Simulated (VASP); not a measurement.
A run of VASP 6.6.1:

The input INCAR:

```
SYSTEM = Hf8HO16
  PREC = Accurate
  ENCUT = 520
  EDIFF = 1E-6
  ISMEAR = -1
  SIGMA = 0.01
  LREAL = .FALSE.
  LASPH = .TRUE.
  NELM = 120
  ALGO = Normal
  ISIF = 2
  LWAVE = .FALSE.
  LCHARG = .FALSE.
  GGA = PE
  NELECT = 176.0
  NBANDS = 106
  GGA_COMPAT = .FALSE.
```

Contents of KPOINTS:

```
regular mesh
0
G
  1 1 1
  0 0 0
```

POSCAR

```
Hf8HO16
1.0
   -0.8929106200      5.2124939800      5.2775973300
    4.2687115500      0.0000000000      5.2725637200
    5.1616221700      5.2124939800     -0.0050336100
Hf O H
8 16 1
Direct
    0.4511719131      0.2631781802      0.0104117375
    0.9370245587      0.7673273231      0.5335166120
    0.0200663220      0.7778289759      0.9267317020
    0.5149385687      0.2832127536      0.4427647915
    0.0594774033      0.2390531192      0.4840637520
    0.5571590936      0.7359219259      0.9908578501
    0.4946073276      0.7204280812      0.5545275052
    0.9948467136      0.2260285661      0.0509329115
    0.1403274874      0.8409687639      0.6054038295
    0.6478893810      0.3327435302      0.1064311064
    0.1107673009      0.4177822087      0.1274488016
    0.6095642517      0.9181168757      0.6342161775
    0.3720300285      0.6556626773      0.8935792989
    0.8742691965      0.1475203729      0.3888547563
    0.3939411895      0.0869672885      0.3668420393
    0.8975366455      0.5856864252      0.8606150253
    0.3058677302      0.0220966090      0.0557244380
    0.8050684531      0.5260637617      0.5536429483
    0.0607497473      0.1226174265      0.7964261107
    0.5647635047      0.6177114288      0.2984405618
    0.2023165787      0.4907436389      0.4294218967
    0.7096530656      0.9751190661      0.9437629447
    0.4455985725      0.3811090233      0.6989905672
    0.9854019506      0.8489494223      0.1966040188
    0.1184449970      0.7102248309      0.2250226419
```

Potentials or basis: VASP PAW PBE potentials, release 64 (Hf_pv, O, H).

The run is started by

```bash
$ cat potpaw_PBE.64/Hf_pv/POTCAR potpaw_PBE.64/O/POTCAR potpaw_PBE.64/H/POTCAR > POTCAR
$ mpirun -np 1 vasp_gam > vasp.out
```

Hardware: 1 thread of AMD EPYC 7R13, with other jobs on the host.

Question: Estimate the wall time of this run.

Answer: It took 2.2 min on 1 thread of AMD EPYC 7R13, with other jobs on the host, peak memory 0.38 GiB. Counts: scf iterations 16, k points 1.
